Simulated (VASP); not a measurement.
Runs of VASP 6.6.1 on SnO2. The structure is that of space group P4_2/mnm (No. 136), or close to it. The cells are those of the table. 

| cell | gap on the mesh (eV) | pressure (GPa) | largest force (eV/Å) |
| --- | --- | --- | --- |
| a = 4.825, b = 4.825, c = 3.115 Å, 6 atoms | 1.93 | 3.0 | 0.17 |
| a = 4.362, b = 4.362, c = 3.812 Å, 6 atoms | 1.68 | 3.0 | 1.36 |
| a = 4.683, b = 4.683, c = 3.306 Å, 6 atoms | 1.65 | (a) | 0.16 |
| a = 5.128, b = 5.128, c = 2.758 Å, 6 atoms | 2.39 | (b) | 0.81 |

Alike in all rows: task single point; level r2SCAN; potentials or basis VASP PAW PBE potentials, release 64 (Sn_d, O); no spin polarisation; k mesh 6 × 6 × 10; cutoff (eV) 520; smearing gaussian 0.05 eV.

Task: Estimate the missing entries.

Result: (a) -0.5; (b) 17.9.

Caveats: the PAW data sets were made with another functional, which shifts forces and pressure a little; spin-orbit coupling is left out, which moves the levels of the heavy elements; the stress differs along the axes, from -1 to 10 GPa (at least some runs); the stress differs along the axes, from -28 to 18 GPa (at least some runs); the stress differs along the axes, from -8 to 3 GPa (at least some runs); the stress differs along the axes, from -5 to 64 GPa (at least some runs).

A k mesh can miss the band edges, and the runs leave out spin-orbit coupling on Sn.

Timing: 4 timed runs behind this (r2SCAN single point; inputs of 6 atoms) took 5.3 to 8.6 min of wall time each, on one MPI rank of Intel Xeon 8481C. Launch command: `mpirun -np 1 vasp_std > vasp.out`. The hosts were shared, so the times are rough.
